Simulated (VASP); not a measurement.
# BaF2 (Fm-3m) in VASP: further runs

Runs on BaF2. Level: PBE. Tasks: single point.

Everything below comes from runs of VASP 6.6.1. Logs are shortened: lines on timing, memory, paths and dates and some standing lists are left out, and cuts for length are marked.

## 1. The cell of the first run

The structure is cubic, space group Fm-3m (No. 225). Conventional cell: a = 6.246 Å, b = 6.246 Å, c = 6.246 Å, α = 90.00°, β = 90.00°, γ = 90.00°. Within 3.6 Å of Ba (site symmetry m-3m) lie 8 F at 2.70 Å. Within 3.6 Å of F (site symmetry -43m) lie 4 Ba at 2.70 Å and 6 F at 3.12 Å.

## 2. Single point, PBE

The input, INCAR:

```
SYSTEM = BaF2
PREC = Accurate
ENCUT = 600
EDIFF = 1E-6
ISMEAR = 0
SIGMA = 0.05
LREAL = .False.
LASPH = .True.
NELM = 120
ALGO = Normal
ISIF = 2
LWAVE = .False.
LCHARG = .False.
GGA = PE
NBANDS = 19
GGA_COMPAT = .False.
```

The input, KPOINTS:

```
regular mesh
0
Gamma
  6 6 6
  0 0 0
```

The input, POSCAR:

```
BaF2
1.0
    0.0000000000      3.1228452012      3.1228452012
    3.1228452012      0.0000000000      3.1228452012
    3.1228452012      3.1228452012      0.0000000000
Ba F
1 2
Direct
    0.0000000000      0.0000000000      0.0000000000
    0.2500000000      0.2500000000      0.2500000000
    0.7500000000      0.7500000000      0.7500000000
```

Potentials or basis: VASP PAW PBE potentials, release 64 (Ba_sv, F).

Started as:

```
cat potpaw_PBE.64/Ba_sv/POTCAR potpaw_PBE.64/F/POTCAR > POTCAR
mpirun -np 1 vasp_std > vasp.out
```

OUTCAR:

```text
SYSTEM = BaF2
   PREC = Accurate
   ENCUT = 600
   EDIFF = 1E-6
   ISMEAR = 0
   LREAL = .False.
   LASPH = .True.
   NELM = 120
   ISIF = 2
   GGA = PE

 ion  position               nearest neighbor table
   1  0.000  0.000  0.000-   3 2.70   3 2.70   3 2.70   2 2.70   3 2.70   2 2.70   2 2.70   2 2.70

   2  0.250  0.250  0.250-   1 2.70   1 2.70   1 2.70   1 2.70
   3  0.750  0.750  0.750-   1 2.70   1 2.70   1 2.70   1 2.70

  LATTYP: Found a face centered cubic cell.
 ALAT       =     6.2456904024

  Lattice vectors:

 A1 = (   0.0000000000,   3.1228452012,   3.1228452012)
 A2 = (   3.1228452012,   0.0000000000,   3.1228452012)
 A3 = (   3.1228452012,   3.1228452012,   0.0000000000)

Analysis of symmetry for initial positions (statically):
=====================================================================
 Subroutine PRICEL returns:
 Original cell was already a primitive cell.

 Routine SETGRP: Setting up the symmetry group for a
 face centered cubic supercell.

 Subroutine GETGRP returns: Found 48 space group operations
 (whereof 48 operations were pure point group operations)
 out of a pool of 48 trial point group operations.

The static configuration has the point symmetry O_h .

Analysis of symmetry for dynamics (positions and initial velocities):
=====================================================================
 Subroutine PRICEL returns:
 Original cell was already a primitive cell.

 Routine SETGRP: Setting up the symmetry group for a
 face centered cubic supercell.

 Subroutine GETGRP returns: Found 48 space group operations
 (whereof 48 operations were pure point group operations)
 out of a pool of 48 trial point group operations.

The dynamic configuration has the point symmetry O_h .

 Subroutine INISYM returns: Found 48 space group operations
 (whereof 48 operations are pure point group operations),
 and found     1 'primitive' translations

----------------------------------------------------------------------------------------

                                     Primitive cell

  volume of cell :      60.9090

  direct lattice vectors                    reciprocal lattice vectors
     0.000000000  3.122845201  3.122845201    -0.160110402  0.160110402  0.160110402
     3.122845201  0.000000000  3.122845201     0.160110402 -0.160110402  0.160110402
     3.122845201  3.122845201  0.000000000     0.160110402  0.160110402 -0.160110402

  length of vectors
     4.416370037  4.416370037  4.416370037     0.277319351  0.277319351  0.277319351

  position of ions in fractional coordinates (direct lattice)
     0.000000000  0.000000000  0.000000000
     0.250000000  0.250000000  0.250000000
     0.750000000  0.750000000  0.750000000

  ion indices of the primitive-cell ions
   primitive index   ion index
                 1           1
                 2           2
                 3           3

----------------------------------------------------------------------------------------

 KPOINTS: regular mesh

Automatic generation of k-mesh.
 Grid dimensions read from file:
 generate k-points for:    6    6    6

 Generating k-lattice:

  Cartesian coordinates                     Fractional coordinates (reciprocal lattice)
    -0.026685067  0.026685067  0.026685067     0.166666667  0.000000000  0.000000000
     0.026685067 -0.026685067  0.026685067     0.000000000  0.166666667  0.000000000
     0.026685067  0.026685067 -0.026685067     0.000000000  0.000000000  0.166666667

  Length of vectors
     0.046219892  0.046219892  0.046219892

  Shift w.r.t. Gamma in fractional coordinates (k-lattice)
     0.000000000  0.000000000  0.000000000

 Subroutine IBZKPT returns following result:
 ===========================================

 Found     16 irreducible k-points:

 Following reciprocal coordinates:
            Coordinates               Weight
  0.000000  0.000000  0.000000      1.000000
  0.166667  0.000000  0.000000      8.000000
  0.333333  0.000000  0.000000      8.000000
  0.500000  0.000000  0.000000      4.000000
  0.166667  0.166667  0.000000      6.000000
  0.333333  0.166667  0.000000     24.000000
[... 8 lines left out ...]
 -0.333333  0.333333  0.166667     24.000000
 -0.333333  0.500000  0.166667     12.000000
   k-points           NKPTS =     16   k-points in BZ     NKDIM =     16   number of bands    NBANDS=     19
   number of dos      NEDOS =    301   number of ions     NIONS =      3
   total plane-waves  NPLWV =  46656
   dimension x,y,z NGX =    36 NGY =   36 NGZ =   36
   dimension x,y,z NGXF=    72 NGYF=   72 NGZF=   72
   ions per type =               1   2
   NGX,Y,Z   is equivalent  to a cutoff of  13.55, 13.55, 13.55 a.u.
   NGXF,Y,Z  is equivalent  to a cutoff of  27.10, 27.10, 27.10 a.u.
 SYSTEM =  BaF2
   PREC   = accura    normal or accurate (medium, high low for compatibility)
   ISTART =      0    job   : 0-new  1-cont  2-samecut
   ICHARG =      2    charge: 1-file 2-atom 10-const
   ISPIN  =      1    spin polarized calculation?
   LNONCOLLINEAR =      F non collinear calculations
   LSORBIT =      F    spin-orbit coupling
   LASPH  =      T    aspherical Exc in radial PAW
   ENCUT  =  600.0 eV  44.10 Ry    6.64 a.u.   8.82  8.82  8.82*2*pi/ulx,y,z
   NELM   =    120;   NELMIN=  2; NELMDL= -5     # of ELM steps
   EDIFF  = 0.1E-05   stopping-criterion for ELM
   LREAL  =      F    real-space projection
   EDIFFG = 0.1E-04   stopping-criterion for IOM
   NSW    =      0    number of steps for IOM
   IBRION =     -1    ionic relax: 0-MD 1-quasi-New 2-CG
   NFREE  =      0    steps in history (QN), initial steepest desc. (CG)
   ISIF   =      2    stress and relaxation
   ISYM   =      2    0-nonsym 1-usesym 2-fastsym
   POTIM  = 0.5000    time-step for ionic-motion
   TEBEG  =    0.0;   TEEND  =   0.0 temperature during run
   PSTRESS=    0.0 pullay stress
   NELECT =      24.0000    total number of electrons
   NUPDOWN=      -1.0000    fix difference up-down
   EMIN   =  10.00;   EMAX   =-10.00  energy-range for DOS
   EFERMI =   0.00;   METHOD = LEGACY
   ISMEAR =     0;   SIGMA  =   0.05  broadening in eV -4-tet -1-fermi 0-gaus
   EFERMI_NEDOS =   21; number of points for ismear=-14 and -15
   IALGO  =     38    algorithm
   IMIX   =      4    mixing-type and parameters
     AMIX     =   0.40;   BMIX     =  1.00
     AMIX_MAG =   1.60;   BMIX_MAG =  1.00
  volume/ion in A,a.u.               =      20.30       137.01
  Fermi-wavevector in a.u.,A,eV,Ry     =   1.200194  2.268038 19.598725  1.440466
  Thomas-Fermi vector in A             =   2.336036
   LORBIT       =      0    0 simple, 1 ext, 2 COOP (PROOUT), +10 PAW based schemes
   GGA     = PE    functional components
   LHFCALC =     F    Hartree Fock is set to
   AEXX    =    0.0000 exact exchange contribution
   IVDW    =     0    specifies the selected vdW correction
   LEPSILON=     F    determine dielectric tensor
   LRPA    =     F    only Hartree local field effects (RPA)
 non-spin polarized calculation
 Gauss-broadening in eV      SIGMA  =   0.05
  energy-cutoff  :      600.00
  volume of cell :       60.91
 maximum number of plane-waves:      2085
   NGX = 17   NGY = 17   NGZ = 17

 number of electron      24.0000013 magnetization

 Free energy of the ion-electron system (eV)
  ---------------------------------------------------
  ext. energy  EPLUGINS =         0.00000000
  ---------------------------------------------------
  free energy    TOTEN  =       -17.12811456 eV

  energy without entropy =      -17.12811456  energy(sigma->0) =      -17.12811456

 E-fermi :  -1.9458     XC(G=0):  -8.6004

 val. band max:       -2.1696946925   @ k =  -0.1667   0.1667   0.0000
 cond. band min:       4.5078785182   @ k =   0.0000   0.0000   0.0000
 fundamental gap:      6.6775732107
 Fermi energy:        -1.9458429308

 k-point     1 :       0.0000    0.0000    0.0000
  band No.  band energies     occupation
      1     -25.3187      2.00000
      2     -21.0592      2.00000
      3     -21.0380      2.00000
      4     -10.1859      2.00000
      5     -10.1859      2.00000
      6     -10.1859      2.00000
[... 11 lines left out ...]
     18       9.0509      0.00000
     19      13.1376      0.00000

 k-point     2 :       0.1667    0.0000    0.0000
  band No.  band energies     occupation
      1     -25.2743      2.00000
      2     -21.0983      2.00000
      3     -21.0781      2.00000
      4     -10.2291      2.00000
      5     -10.2232      2.00000
      6     -10.2232      2.00000
[... 11 lines left out ...]
     18       9.0782      0.00000
     19      12.1017      0.00000

 k-point     3 :       0.3333    0.0000    0.0000
  band No.  band energies     occupation
      1     -25.1815      2.00000
      2     -21.2210      2.00000
      3     -21.1190      2.00000
      4     -10.3037      2.00000
      5     -10.2954      2.00000
      6     -10.2954      2.00000
[... 11 lines left out ...]
     18       9.1736      0.00000
     19      11.1615      0.00000

 k-point     4 :       0.5000    0.0000    0.0000
  band No.  band energies     occupation
      1     -25.1326      2.00000
      2     -21.2858      2.00000
      3     -21.1386      2.00000
      4     -10.3359      2.00000
      5     -10.3302      2.00000
      6     -10.3302      2.00000
[... 11 lines left out ...]
     18       9.2492      0.00000
     19      11.4949      0.00000

 k-point     5 :       0.1667    0.1667    0.0000
  band No.  band energies     occupation
      1     -25.2594      2.00000
      2     -21.1141      2.00000
      3     -21.0887      2.00000
      4     -10.2802      2.00000
      5     -10.2802      2.00000
      6     -10.1538      2.00000
[... 11 lines left out ...]
     18       9.1543      0.00000
     19      13.1710      0.00000

 k-point     6 :       0.3333    0.1667    0.0000
  band No.  band energies     occupation
      1     -25.1820      2.00000
      2     -21.2061      2.00000
      3     -21.1325      2.00000
      4     -10.3619      2.00000
      5     -10.3607      2.00000
      6     -10.1743      2.00000
[... 11 lines left out ...]
     18       9.3200      0.00000
     19      11.8210      0.00000

 k-point     7 :       0.5000    0.1667    0.0000
  band No.  band energies     occupation
      1     -25.1169      2.00000
      2     -21.2767      2.00000
      3     -21.1745      2.00000
      4     -10.3902      2.00000
      5     -10.3854      2.00000
      6     -10.2596      2.00000
[... 11 lines left out ...]
     18       9.7128      0.00000
     19      11.4514      0.00000

 k-point     8 :      -0.3333    0.1667    0.0000
  band No.  band energies     occupation
      1     -25.1334      2.00000
      2     -21.2515      2.00000
      3     -21.1717      2.00000
      4     -10.3443      2.00000
      5     -10.3318      2.00000
      6     -10.3261      2.00000
[... 11 lines left out ...]
     18       9.7574      0.00000
     19      11.5032      0.00000

 k-point     9 :      -0.1667    0.1667    0.0000
  band No.  band energies     occupation
      1     -25.2133      2.00000
      2     -21.1618      2.00000
      3     -21.1225      2.00000
      4     -10.3121      2.00000
      5     -10.2632      2.00000
      6     -10.2503      2.00000
[... 11 lines left out ...]
     18       9.3362      0.00000
     19      11.8837      0.00000

 k-point    10 :       0.3333    0.3333    0.0000
  band No.  band energies     occupation
      1     -25.1342      2.00000
      2     -21.2729      2.00000
      3     -21.1468      2.00000
      4     -10.4582      2.00000
      5     -10.4582      2.00000
      6     -10.0829      2.00000
[... 11 lines left out ...]
     18       9.4235      0.00000
     19      13.0071      0.00000

 k-point    11 :       0.5000    0.3333    0.0000
  band No.  band energies     occupation
      1     -25.0845      2.00000
      2     -21.3154      2.00000
      3     -21.1893      2.00000
      4     -10.4943      2.00000
      5     -10.4915      2.00000
      6     -10.1155      2.00000
[... 11 lines left out ...]
     18      10.5599      0.00000
     19      11.9771      0.00000

 k-point    12 :      -0.3333    0.3333    0.0000
  band No.  band energies     occupation
      1     -25.0843      2.00000
      2     -21.2716      2.00000
      3     -21.2352      2.00000
      4     -10.4409      2.00000
      5     -10.4304      2.00000
      6     -10.2352      2.00000
[... 11 lines left out ...]
     18      10.9582      0.00000
     19      12.2433      0.00000

 k-point    13 :       0.5000    0.5000    0.0000
  band No.  band energies     occupation
      1     -25.0678      2.00000
      2     -21.3560      2.00000
      3     -21.1755      2.00000
      4     -10.5425      2.00000
      5     -10.5425      2.00000
      6     -10.0438      2.00000
[... 11 lines left out ...]
     18      10.5282      0.00000
     19      12.4613      0.00000

 k-point    14 :       0.5000    0.3333    0.1667
  band No.  band energies     occupation
      1     -25.1175      2.00000
      2     -21.2607      2.00000
      3     -21.1890      2.00000
      4     -10.4564      2.00000
      5     -10.3807      2.00000
      6     -10.2003      2.00000
[... 11 lines left out ...]
     18      10.0656      0.00000
     19      12.1129      0.00000

 k-point    15 :      -0.3333    0.3333    0.1667
  band No.  band energies     occupation
      1     -25.0843      2.00000
      2     -21.2719      2.00000
      3     -21.2348      2.00000
      4     -10.5025      2.00000
      5     -10.3023      2.00000
      6     -10.3016      2.00000
[... 11 lines left out ...]
     18      11.0523      0.00000
     19      11.6295      0.00000

 k-point    16 :      -0.3333    0.5000    0.1667
  band No.  band energies     occupation
      1     -25.0677      2.00000
      2     -21.3120      2.00000
      3     -21.2217      2.00000
      4     -10.5532      2.00000
      5     -10.4168      2.00000
      6     -10.1674      2.00000
[... 11 lines left out ...]
     18      12.0591      0.00000
     19      12.2861      0.00000

------------------------ aborting loop because EDIFF is reached ----------------------------------------

  FORCE on cell =-STRESS in cart. coord.  units (eV):
  Direction    XX          YY          ZZ          XY          YZ          ZX
  --------------------------------------------------------------------------------------
  -------------------------------------------------------------------------------------
  Total        0.3502340      0.3502340      0.3502340      0.0000000      0.0000000      0.0000000
  in kB        9.2127117      9.2127117      9.2127117      0.0000000      0.0000000      0.0000000
  external PRESSURE =       9.2127117 kB  Pullay stress =       0.0000000 kB

 VOLUME and BASIS-vectors are now :
 -----------------------------------------------------------------------------
  energy-cutoff  :      600.00
  volume of cell :       60.91
      direct lattice vectors                 reciprocal lattice vectors
     0.000000000  3.122845201  3.122845201    -0.160110402  0.160110402  0.160110402
     3.122845201  0.000000000  3.122845201     0.160110402 -0.160110402  0.160110402
     3.122845201  3.122845201  0.000000000     0.160110402  0.160110402 -0.160110402

 POSITION                                       TOTAL-FORCE (eV/Angst)
 -----------------------------------------------------------------------------------
      0.00000      0.00000      0.00000        -0.000000      0.000000     -0.000000
      1.56142      1.56142      1.56142         0.000000      0.000000      0.000000
      4.68427      4.68427      4.68427         0.000000     -0.000000     -0.000000
 -----------------------------------------------------------------------------------
    total drift:                                0.000000      0.000000      0.000000

  FREE ENERGIE OF THE ION-ELECTRON SYSTEM (eV)
  ---------------------------------------------------
  free  energy   TOTEN  =       -17.1281145580 eV

  energy  without entropy=      -17.1281145580  energy(sigma->0) =      -17.12811456
```

It took 26 s on 1 thread of Intel Xeon 8259CL, shared host; peak memory 0.21 GiB.

Results:

```
Free energy            : -17.1281 eV
Pressure               : 0.9 GPa
Band gap on the k mesh : 6.68 eV (least direct gap 6.74 eV)
```

Levels at points of the mesh, in eV from the valence-band top:
```
           k point  band 10  band 11  band 12  band 13  band 14  band 15
(0.00, 0.00, 0.00)    -0.06    -0.06    -0.06     6.68     9.11     9.11
(0.50, 0.00, 0.00)    -0.34    -0.16    -0.16     8.98     9.09     9.09
(0.50, 0.50, 0.00)    -0.32    -0.32    -0.10     7.21     8.90    10.54
```

Caveat: spin-orbit coupling is left out, which moves the levels of the heavy elements. A k mesh can miss the band edges.

(Continued in part 2 of 2.)
